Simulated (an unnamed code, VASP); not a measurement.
**One calculation of Pb3Cl, two programs**

```xyz
4
Lattice="4.8736 0.0000 0.0000 0.0000 4.8736 0.0000 0.0000 0.0000 4.8736" Properties=species:S:1:pos:R:3 pbc="T T T"
Pb    0.0000    2.4368    2.4368
Pb    2.4368    0.0000    2.4368
Pb    2.4368    2.4368    0.0000
Cl    0.0000    0.0000    0.0000
```

Alike in both runs: task relaxation of cell and atoms; functional PBE; k mesh 10 × 10 × 10; occupations gaussian, width 0.1 eV; no spin polarisation.

```csv
,VASP,unnamed code
version,VASP 6.6.1,unnamed code
potentials or method,"VASP PAW PBE potentials, release 64 (Pb_d, Cl)","scalar-relativistic, plane waves, PAW"
plane-wave cutoff (eV),600,420
valence electrons in the cell,49,49
```

|  | VASP | unnamed code | unnamed code less VASP |
| --- | --- | --- | --- |
| gap on the k mesh at the Fermi level, each at its own relaxed structure (eV) | none | none | - |
| relaxed volume (Å³/atom) | 30.31 | 30.38 | +0.072 |
| relaxed length of the cell vector where the two differ most in proportion (Å) | 4.949 | 4.953 | +0.0039 |

A gap of «none» marks a metal or a gap that the smearing closes.

Spin-orbit coupling is off throughout.

Cost of the runs:

|  | VASP | unnamed code |
| --- | --- | --- |
| wall time | not given | 45 s |
| run on | 1 core | 1 thread |
| processor | Intel Xeon 6975P-C (Granite Rapids) | Arm Neoverse V1 |
| launch command | `mpirun -np 1 vasp_std > vasp.out` | `dft run input.yaml --threads 1 --pin off --max-ram 2560MiB --backend cpu --events-out ev --progress --plain --runs-dir out` |

Each run was timed once on a host shared with other jobs, which can slow it. The unnamed code's time covers its whole relaxation, of 3 steps. The unnamed code was a development build. These times show the scale of the cost.
